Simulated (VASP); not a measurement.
HfN, 4 atoms in the cell. The structure is hexagonal, space group P6_3/mmc (No. 194). Conventional cell: a = 3.250 Å, b = 3.250 Å, c = 5.200 Å, α = 90.00°, β = 90.00°, γ = 120.00°. Hf (site symmetry -3m) has 6 N at 2.28 Å and 2 Hf at 2.60 Å within 3.0 Å. N (site symmetry -6m2) has 6 Hf at 2.28 Å within 3.0 Å. 

```yaml
Program: VASP 6.6.1
Task: relaxation of cell and atoms
Functional: PBEsol
Dispersion: D3(BJ)
Potentials_or_basis: VASP PAW PBE potentials, release 64 (Hf_pv, N)
Cutoff: 600 eV
k_mesh: 6 × 6 × 4
Occupations: fermi-dirac, width 0.05 eV
Spin: no spin polarisation
Dipole_correction: no
Further_INCAR_settings: ALGO = Normal; EDIFF = 1e-07; IBRION = 2; EDIFFG = -0.01; NSW = 80; ISIF = 3
```

Potentials or basis: VASP PAW PBE potentials, release 64 (Hf_pv, N).

The run is started by

```console
$ cat potpaw_PBE.64/Hf_pv/POTCAR potpaw_PBE.64/N/POTCAR > POTCAR
$ mpirun -np 1 vasp_std > vasp.out
```

Hardware: 1 thread of Intel Xeon 8481C, on a shared host.

Estimate the wall time of this run.

Wall time 2.5 min on 1 thread of Intel Xeon 8481C, on a shared host, peak memory 0.21 GiB. Counts: scf iterations 68, k points 21, ion steps 8.
